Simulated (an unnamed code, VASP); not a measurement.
**GaN: VASP beside the unnamed code**

POSCAR

```
GaN
1.0
    3.1799996605      0.0000000000      0.0000000000
   -1.5899998303      2.7539604900      0.0000000000
    0.0000000000      0.0000000000      5.1660000000
Ga N
2 2
Direct
    0.3167500204      0.6666666667      0.0000000000
    0.6500833537      0.3333333333      0.5000000000
    0.4158805120      0.6666666667      0.3750000000
    0.7492138453      0.3333333333      0.8750000000
```

File INCAR.step1:

```
SYSTEM = GaN
  PREC = Accurate
  ENCUT = 520
  ISMEAR = 0
  SIGMA = 0.05
  LREAL = .FALSE.
  LASPH = .TRUE.
  NELM = 100
  NBANDS = 26
  GGA = PE
  ALGO = Normal
  EDIFF = 1E-4
  LWAVE = .TRUE.
  LCHARG = .FALSE.
```

File INCAR.step2:

```
SYSTEM = GaN
  PREC = Accurate
  ENCUT = 520
  EDIFF = 1E-7
  ISMEAR = 0
  SIGMA = 0.05
  LREAL = .FALSE.
  LASPH = .TRUE.
  NELM = 100
  ALGO = Normal
  ISIF = 2
  LWAVE = .FALSE.
  LCHARG = .TRUE.
  METAGGA = R2SCAN
  LMIXTAU = .TRUE.
  LELF = .TRUE.
  LVHAR = .TRUE.
  NBANDS = 26
  ISTART = 1
```

Contents of KPOINTS:

```
regular mesh
0
G
  12 12 6
  0 0 0
```

Input for the unnamed code:

```yaml
crystal:
  lattice:
    - [3.1799996605, 0.0, 0.0]
    - [-1.5899998303, 2.75396049, 0.0]
    - [0.0, 0.0, 5.166]
  atoms:
    - { symbol: Ga, position: [0.3167500204, 0.6666666667, 0.0] }
    - { symbol: Ga, position: [0.6500833537, 0.3333333333, 0.5] }
    - { symbol: "N", position: [0.415880512, 0.6666666667, 0.375] }
    - { symbol: "N", position: [0.7492138453, 0.3333333333, 0.875] }
basis:
  ecutwfc: 500
kpoints:
  mp_grid: { grid: [12, 12, 6] }
hamiltonian:
  xc: r2scan
scf:
  occupations: { method: gaussian, width: 0.05 }
output:
  forces: true
  stress: true
  eigenvalues: true
```

Change from the starting cell: mode 7 (550.3 1/cm) frozen in, largest displacement +0.263 Å.

Alike in both runs: task single point; functional r2SCAN; k mesh 12 × 12 × 6; occupations gaussian, width 0.05 eV; no spin polarisation.

|  | VASP | unnamed code |
| --- | --- | --- |
| version | VASP 6.6.1 | unnamed code |
| potentials or method | VASP PAW PBE potentials, release 64 (Ga_d, N), cutoff 520 eV | scalar-relativistic, plane waves, PAW |
| valence electrons in the cell | 36 | 36 |

The unnamed code gave:

- gap on the k mesh at the Fermi level (eV): 2.10
- least direct gap on the mesh (eV): 2.10
- pressure (GPa): 12.3
- traceless stress, the component that is largest in VASP (GPa): 15.28
- rms of the force components (eV/Å): 3.206

Q: What did VASP give for the same quantities?

A: gap on the k mesh at the Fermi level (eV): 2.10; least direct gap on the mesh (eV): 2.10; pressure (GPa): 13.3; traceless stress, the component that is largest in VASP (GPa): 15.71; rms of the force components (eV/Å): 3.236.

VASP's potentials were made for PBE, not for r2SCAN. Atom by atom the forces differ by 0.033 eV/Å (rms over components).

Run times:

|  | VASP | unnamed code |
| --- | --- | --- |
| wall time | not given | 7.6 s |
| run on | 1 core | 2 threads |
| processor | Intel Xeon 6975P-C | AMD EPYC 9R45 (Zen 5) |
| launch command | `mpirun -np 1 vasp_std > vasp.out` | `dft run input.yaml --threads 2 --pin off --max-ram 5120MiB --backend cpu --events-out ev --progress --plain --runs-dir out` |

Each run was timed once on a host shared with other jobs, which can slow it. A time includes anything else that the run computed. The unnamed code was a development build. These times show the scale of the cost.
